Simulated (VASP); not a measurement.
# GaSb (F-43m) in VASP: vibrations by perturbation theory with PBE

Aim: the vibrations by perturbation theory of GaSb with PBE.

Everything below comes from runs of VASP 6.6.1. Logs are shortened: lines on timing, memory, paths and dates and some standing lists are left out, and cuts for length are marked.

## Step 1: The cell of the first run

The structure is cubic, space group F-43m (No. 216). Conventional cell: a = 6.118 Å, b = 6.118 Å, c = 6.118 Å, α = 90.00°, β = 90.00°, γ = 90.00°. Ga (site symmetry -43m) has 4 Sb at 2.65 Å within 3.5 Å. Within 3.5 Å of Sb (site symmetry -43m) lie 4 Ga at 2.65 Å.

## Step 2: Vibrations by perturbation theory, PBE

File INCAR:

```
  PREC = Accurate
  ENCUT = 500
  EDIFF = 1E-8
  ISMEAR = 0
  SIGMA = 0.01
  LREAL = F
  LASPH = T
  NELM = 120
  ALGO = Normal
  ISIF = 2
  LWAVE = F
  LCHARG = T
  GGA = PE
  NBANDS = 16
  IBRION = 8
  NSW = 1
  LEPSILON = T
  GGA_COMPAT = F
```

File KPOINTS:

```
Automatic mesh
0
Gamma
  6 6 6
```

File POSCAR:

```
GaSb
1.0
    0.0000000000      3.0590000000      3.0590000000
    3.0590000000      0.0000000000      3.0590000000
    3.0590000000      3.0590000000      0.0000000000
Ga Sb
1 1
Direct
    0.0000000000      0.0000000000      0.0000000000
    0.2500000000      0.2500000000      0.2500000000
```

Potentials or basis: VASP PAW PBE potentials, release 64 (Ga_d, Sb).

Started as:

```
$ cat potpaw_PBE.64/Ga_d/POTCAR potpaw_PBE.64/Sb/POTCAR > POTCAR
$ mpirun -np 1 vasp_std > vasp.out
```

OUTCAR:

```text
PREC = Accurate
   ENCUT = 500
   EDIFF = 1E-8
   ISMEAR = 0
   LREAL = F
   LASPH = T
   NELM = 120
   ISIF = 2
   GGA = PE
   IBRION = 8
   NSW = 1
   LEPSILON = T

 ion  position               nearest neighbor table
   1  0.000  0.000  0.000-   2 2.65   2 2.65   2 2.65   2 2.65
   2  0.250  0.250  0.250-   1 2.65   1 2.65   1 2.65   1 2.65

  LATTYP: Found a face centered cubic cell.
 ALAT       =     6.1180000000

  Lattice vectors:

 A1 = (   0.0000000000,   3.0590000000,   3.0590000000)
 A2 = (   3.0590000000,   0.0000000000,   3.0590000000)
 A3 = (   3.0590000000,   3.0590000000,   0.0000000000)

Analysis of symmetry for initial positions (statically):
=====================================================================
 Subroutine PRICEL returns:
 Original cell was already a primitive cell.

 Routine SETGRP: Setting up the symmetry group for a
 face centered cubic supercell.

 Subroutine GETGRP returns: Found 24 space group operations
 (whereof 24 operations were pure point group operations)
 out of a pool of 48 trial point group operations.

The static configuration has the point symmetry T_d .

Analysis of symmetry for dynamics (positions and initial velocities):
=====================================================================
 Subroutine PRICEL returns:
 Original cell was already a primitive cell.

 Routine SETGRP: Setting up the symmetry group for a
 face centered cubic supercell.

 Subroutine GETGRP returns: Found 24 space group operations
 (whereof 24 operations were pure point group operations)
 out of a pool of 48 trial point group operations.

The dynamic configuration has the point symmetry T_d .

 Subroutine INISYM returns: Found 24 space group operations
 (whereof 24 operations are pure point group operations),
 and found     1 'primitive' translations

----------------------------------------------------------------------------------------

                                     Primitive cell

  volume of cell :      57.2491

  direct lattice vectors                    reciprocal lattice vectors
     0.000000000  3.059000000  3.059000000    -0.163452109  0.163452109  0.163452109
     3.059000000  0.000000000  3.059000000     0.163452109 -0.163452109  0.163452109
     3.059000000  3.059000000  0.000000000     0.163452109  0.163452109 -0.163452109

  length of vectors
     4.326079287  4.326079287  4.326079287     0.283107357  0.283107357  0.283107357

  position of ions in fractional coordinates (direct lattice)
     0.000000000  0.000000000  0.000000000
     0.250000000  0.250000000  0.250000000

  ion indices of the primitive-cell ions
   primitive index   ion index
                 1           1
                 2           2

----------------------------------------------------------------------------------------

 KPOINTS: Automatic mesh

Automatic generation of k-mesh.
 Grid dimensions read from file:
 generate k-points for:    6    6    6

 Generating k-lattice:

  Cartesian coordinates                     Fractional coordinates (reciprocal lattice)
    -0.027242018  0.027242018  0.027242018     0.166666667  0.000000000  0.000000000
     0.027242018 -0.027242018  0.027242018     0.000000000  0.166666667  0.000000000
     0.027242018  0.027242018 -0.027242018     0.000000000  0.000000000  0.166666667

  Length of vectors
     0.047184559  0.047184559  0.047184559

  Shift w.r.t. Gamma in fractional coordinates (k-lattice)
     0.000000000  0.000000000  0.000000000

 Subroutine IBZKPT returns following result:
 ===========================================

[... 401 lines left out ...]
  energy-cutoff  :      500.00
  volume of cell :       57.25
      direct lattice vectors                 reciprocal lattice vectors
     0.000000000  3.059000000  3.059000000    -0.163452109  0.163452109  0.163452109
     3.059000000  0.000000000  3.059000000     0.163452109 -0.163452109  0.163452109
     3.059000000  3.059000000  0.000000000     0.163452109  0.163452109 -0.163452109

 POSITION                                       TOTAL-FORCE (eV/Angst)
 -----------------------------------------------------------------------------------
      0.00000      0.00000      0.00000         0.000000      0.000000      0.000000
      1.52950      1.52950      1.52950        -0.000000     -0.000000     -0.000000
 -----------------------------------------------------------------------------------
    total drift:                                0.000000      0.000000      0.000000

  FREE ENERGIE OF THE ION-ELECTRON SYSTEM (eV)
  ---------------------------------------------------
  free  energy   TOTEN  =        -7.3209475878 eV

  energy  without entropy=       -7.3209426108  energy(sigma->0) =       -7.32094510

 HEAD OF MICROSCOPIC STATIC DIELECTRIC TENSOR (INDEPENDENT PARTICLE, excluding Hartree and local field effects)
 ------------------------------------------------------
       69357.637830     0.000000    -0.000000
           0.000000 69357.637830     0.000000
          -0.000000     0.000000 69357.637830
 ------------------------------------------------------

 Free energy of the ion-electron system (eV)
  ---------------------------------------------------
  ---------------------------------------------------
  free energy    TOTEN  =    -10639.95148237 eV

  energy without entropy =   -10639.95148237

------------------------ aborting loop because EDIFF is reached ----------------------------------------

--------------------------------------- Ionic step        2  -------------------------------------------

------------------------ aborting loop because EDIFF is reached ----------------------------------------

--------------------------------------- Ionic step        3  -------------------------------------------

------------------------ aborting loop because EDIFF is reached ----------------------------------------

 PIEZOELECTRIC TENSOR FIELD DIRECTION 3  (e Angst)
 -----------------------------------------------------------------------------
    -0.08116*********  0.00000           (  0.00001 -0.09123  0.00000)
   ********* -0.08116  0.00000           ( -0.09123  0.00001  0.00000)
     0.00000  0.00000 -0.03166           (  0.00000  0.00000 -0.00001)

 PIEZOELECTRIC TENSOR FIELD DIRECTION 3  (C/m^2)
 -----------------------------------------------------------------------------
    -0.02271-63.32361  0.00000
   -63.32361 -0.02271  0.00000
     0.00000  0.00000 -0.00886

--------------------------------------- Ionic step        4  -------------------------------------------

------------------------ aborting loop because EDIFF is reached ----------------------------------------

[... ionic steps 5 to 6 ...]

--------------------------------------- Ionic step        7  -------------------------------------------

 Free energy of the ion-electron system (eV)
  ---------------------------------------------------
  ---------------------------------------------------
  free energy    TOTEN  =        -0.02573865 eV

  energy without entropy =       -0.02573865

------------------------ aborting loop because EDIFF is reached ----------------------------------------

 INTERNAL STRAIN TENSOR  FOR ION    2  DIRECTION 1   (eV/Angst):
 -----------------------------------------------------------------------------
     0.01824  0.00000  0.00000
     0.00000 -0.00564 -6.91681
     0.00000 -6.91681 -0.00564

 MACROSCOPIC STATIC DIELECTRIC TENSOR (including local field effects in DFT)
 ------------------------------------------------------
       63702.307787     0.000000    -0.000000
           0.000000 63702.307787    -0.000000
           0.000000     0.000000 63702.307787
 ------------------------------------------------------

 PIEZOELECTRIC TENSOR (including local field effects)  for field in x, y, z        (e  Angst)
          XX          YY          ZZ          XY          YZ          ZX
  --------------------------------------------------------------------------------
  x    -0.00000    -0.00000     0.00000     0.00000  -226.27882     0.00000
  y    -0.00000     0.00000     0.00000     0.00000    -0.00000  -226.27882
  z     0.00000    -0.00000     0.00000  -226.27882     0.00000     0.00000

 PIEZOELECTRIC TENSOR (including local field effects)  for field in x, y, z        (C/m^2)
          XX          YY          ZZ          XY          YZ          ZX
  --------------------------------------------------------------------------------
  x    -0.00000    -0.00000     0.00000     0.00000   -63.32658     0.00000
  y    -0.00000     0.00000     0.00000     0.00000    -0.00000   -63.32658
  z     0.00000    -0.00000     0.00000   -63.32658     0.00000     0.00000

 BORN EFFECTIVE CHARGES (including local field effects) (in |e|, cummulative output)
 ---------------------------------------------------------------------------------
 ion    1
    1    54.92304    -0.00000     0.00000
    2    -0.00000    54.92304     0.00000
    3    -0.00000    -0.00000    54.92304
 ion    2
    1   -54.92304     0.00000    -0.00000
    2     0.00000   -54.92304    -0.00000
    3     0.00000     0.00000   -54.92304

 INTERNAL STRAIN TENSOR FOR ION    2 for displacements in x,y,z  (eV/Angst):
          X           Y           Z          XY          YZ          ZX
  --------------------------------------------------------------------------------
  x    -0.00000    -0.00000    -0.00000     0.00000    -6.91681     0.00000
  y    -0.00000    -0.00000    -0.00000     0.00000     0.00000    -6.91681
  z    -0.00000    -0.00000    -0.00000    -6.91681     0.00000     0.00000

 SECOND DERIVATIVES (NOT SYMMETRIZED)
 ------------------------------------
               1X          1Y          1Z          2X          2Y          2Z
  1X    -7.722534    0.000000    0.000000    7.722534    0.000000    0.000000
  1Y     0.000000   -7.722534    0.000000    0.000000    7.722534    0.000000
  1Z     0.000000    0.000000   -7.722534    0.000000    0.000000    7.722534
  2X     7.758940    0.000000    0.000000   -7.758940    0.000000    0.000000
  2Y     0.000000    7.758940    0.000000    0.000000   -7.758940    0.000000
  2Z     0.000000    0.000000    7.758940    0.000000    0.000000   -7.758940

 Eigenvectors and eigenvalues of the dynamical matrix
 ----------------------------------------------------

   1 f  =    6.530322 THz    41.031225 2PiTHz  217.828102 cm-1    27.007230 meV
             X         Y         Z           dx          dy          dz
      0.000000  0.000000  0.000000     0.796724   -0.000000    0.000000
      1.529500  1.529500  1.529500    -0.604343    0.000000    0.000000
[... 21 lines left out ...]
   6 f/i=    0.007394 THz     0.046459 2PiTHz    0.246642 cm-1     0.030580 meV
             X         Y         Z           dx          dy          dz
      0.000000  0.000000  0.000000    -0.590103   -0.130107    0.008997
      1.529500  1.529500  1.529500    -0.777952   -0.171524    0.011861

--------------------------------------------------------------------------------------------------------

 MACROSCOPIC STATIC DIELECTRIC TENSOR IONIC CONTRIBUTION
 ------------------------------------------------------
        1231.751688     0.000000    -0.000000
           0.000000  1231.751688     0.000000
          -0.000000     0.000000  1231.751688
 ------------------------------------------------------

 ELASTIC MODULI CONTR FROM IONIC RELAXATION (kBar)
 Direction    XX          YY          ZZ          XY          YZ          ZX
 --------------------------------------------------------------------------------
 XX          -0.0000     -0.0000     -0.0000     -0.0000     -0.0000     -0.0000
 YY          -0.0000     -0.0000     -0.0000     -0.0000     -0.0000     -0.0000
 ZZ          -0.0000     -0.0000     -0.0000     -0.0000     -0.0000     -0.0000
 XY          -0.0000     -0.0000     -0.0000   -175.2264      0.0000     -0.0000
 YZ          -0.0000     -0.0000     -0.0000      0.0000   -175.2264     -0.0000
 ZX          -0.0000     -0.0000     -0.0000     -0.0000     -0.0000   -175.2264
 --------------------------------------------------------------------------------

 PIEZOELECTRIC TENSOR IONIC CONTR  for field in x, y, z        (C/m^2)
          XX          YY          ZZ          XY          YZ          ZX
  --------------------------------------------------------------------------------
  x     0.00000     0.00000     0.00000    -0.00000    13.82400     0.00000
  y     0.00000     0.00000     0.00000     0.00000     0.00000    13.82400
  z     0.00000     0.00000     0.00000    13.82400    -0.00000     0.00000
```

Wall time 8.9 min (1 thread of Intel Xeon 8481C, shared host); peak memory 0.27 GiB.

What came out:

| Quantity | Value |
| --- | --- |
| Electronic dielectric tensor (diagonal) | 63702.31 |
| Born charges (mean of the diagonal) | Ga +54.92; Sb -54.92 e |
| Highest phonon frequency at Γ, LO-TO splitting left out | 218 cm⁻¹ |

Phonon frequencies in cm⁻¹ (negative: imaginary):
| q point | frequencies |
| --- | --- |
| (0.000, 0.000, 0.000) | 0 0 0 218 218 218 |

Electronic dielectric tensor:
```
63702.31     0.00     0.00
    0.00 63702.31     0.00
    0.00     0.00 63702.31
```

Born effective charge tensors (e):
atom 1, Ga
```
54.92  0.00  0.00
 0.00 54.92  0.00
 0.00  0.00 54.92
```
atom 2, Sb
```
-54.92   0.00   0.00
  0.00 -54.92   0.00
  0.00   0.00 -54.92
```

Caveat: the cell stands under pressure or tension, which shifts response properties; spin-orbit coupling is left out, which moves the levels of the heavy elements.
